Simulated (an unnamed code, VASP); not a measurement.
Two plane-wave programs on Bi

```xyz
2
Lattice="2.2730 1.3123 4.0726 -2.2730 1.3123 4.0726 0.0000 -2.6246 4.0726" Properties=species:S:1:pos:R:3 pbc="T T T"
Bi    0.0000    0.0000    2.8576
Bi    0.0000    0.0000    9.3602
```

Change from the starting cell: strain +0.000 along x and y, +0.030 along z, atoms carried along.

Alike in both runs: task single point; functional PBEsol; k mesh 12 × 12 × 12; occupations gaussian, width 0.15 eV; no spin polarisation.

|  | VASP | unnamed code |
| --- | --- | --- |
| version | VASP 6.6.1 | unnamed code |
| potentials or method | VASP PAW PBE potentials, release 64 (Bi_d) | scalar-relativistic, plane waves, PAW |
| plane-wave cutoff (eV) | 520 | 420 |
| valence electrons in the cell | 30 | 30 |

```tsv
	VASP	unnamed code	unnamed code less VASP
gap on the k mesh at the Fermi level (eV)	none	none	-
pressure (GPa)	-1.8	-1.8	+0.06
traceless stress, the component that is largest in VASP (GPa)	-0.29	-0.29	-0.005
rms of the force components (eV/Å)	0.033	0.037	+0.0036
```

VASP's potentials were made for PBE, not for PBEsol. Atom by atom the forces differ by 0.004 eV/Å (rms over components). A gap of «none» marks a metal or a gap that the smearing closes.

Neither program's run includes spin-orbit coupling.

How long it took:

- unnamed code: 20 s of wall time on 1 thread of an Arm Neoverse V1, started by `dft run input.yaml --threads 1 --pin off --max-ram 2560MiB --backend cpu --events-out ev --progress --plain --runs-dir out`.

Each time is that of a single run on a host shared with other jobs, which can slow it. A run may also have computed things that aren't shown. The unnamed code was a development build. These times show the scale of the cost.
